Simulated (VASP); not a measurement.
Input of a VASP 6.6.1 run:

The input POSCAR:

```
Cs2AgSbBr6
1.0
    0.0000000000      5.6210232289      5.6210232289
    5.6210232289      0.0000000000      5.6210232289
    5.6210232289      5.6210232289      0.0000000000
Cs Ag Sb Br
2 1 1 6
Direct
    0.7500000000      0.7500000000      0.7500000000
    0.2500000000      0.2500000000      0.2500000000
    0.5000000000      0.5000000000      0.5000000000
    0.0000000000      0.0000000000      0.0000000000
    0.7505453688      0.2494546312      0.2494546312
    0.2494546312      0.2494546312      0.7505453688
    0.2494546312      0.7505453688      0.7505453688
    0.2494546312      0.7505453688      0.2494546312
    0.7505453688      0.2494546312      0.7505453688
    0.7505453688      0.7505453688      0.2494546312
```

File INCAR.step1:

```
SYSTEM = Cs2AgSbBr6
  PREC = Accurate
  ENCUT = 520
  ISMEAR = 0
  SIGMA = 0.02
  LREAL = .FALSE.
  LASPH = .TRUE.
  NELM = 100
  NBANDS = 49
  GGA = PE
  ALGO = Normal
  EDIFF = 1E-4
  LWAVE = .TRUE.
  LCHARG = .FALSE.
```

INCAR.step2

```
SYSTEM = Cs2AgSbBr6
  PREC = Accurate
  ENCUT = 520
  EDIFF = 1E-7
  ISMEAR = 0
  SIGMA = 0.02
  LREAL = .FALSE.
  LASPH = .TRUE.
  NELM = 100
  ALGO = Normal
  ISIF = 2
  LWAVE = .FALSE.
  LCHARG = .FALSE.
  METAGGA = R2SCAN
  LMIXTAU = .TRUE.
  NBANDS = 49
  ISTART = 1
```

KPOINTS

```
Automatic mesh
0
G
  4 4 4
  0 0 0
```

Potentials or basis: VASP PAW PBE potentials, release 64 (Cs_sv, Ag, Sb, Br).

The run is started by

```console
$ cat potpaw_PBE.64/Cs_sv/POTCAR potpaw_PBE.64/Ag/POTCAR potpaw_PBE.64/Sb/POTCAR potpaw_PBE.64/Br/POTCAR > POTCAR
$ cp INCAR.step1 INCAR
$ mpirun -np 1 vasp_std > vasp.out
$ cp INCAR.step2 INCAR
$ mpirun -np 1 vasp_std > vasp.out
```

(1) What does it give for the largest force?

(2) Predict the pressure.

Results:

(1) 0.009 eV/Å.

(2) -0.1 GPa.

Caveat: the PAW data sets were made with another functional, which shifts forces and pressure a little.

Time and hardware: the r2SCAN single point behind this (10 atoms in its input) needed 7.6 min of wall time on one MPI rank of Intel Xeon 6975P-C (Granite Rapids). The host was shared, so the time is rough.
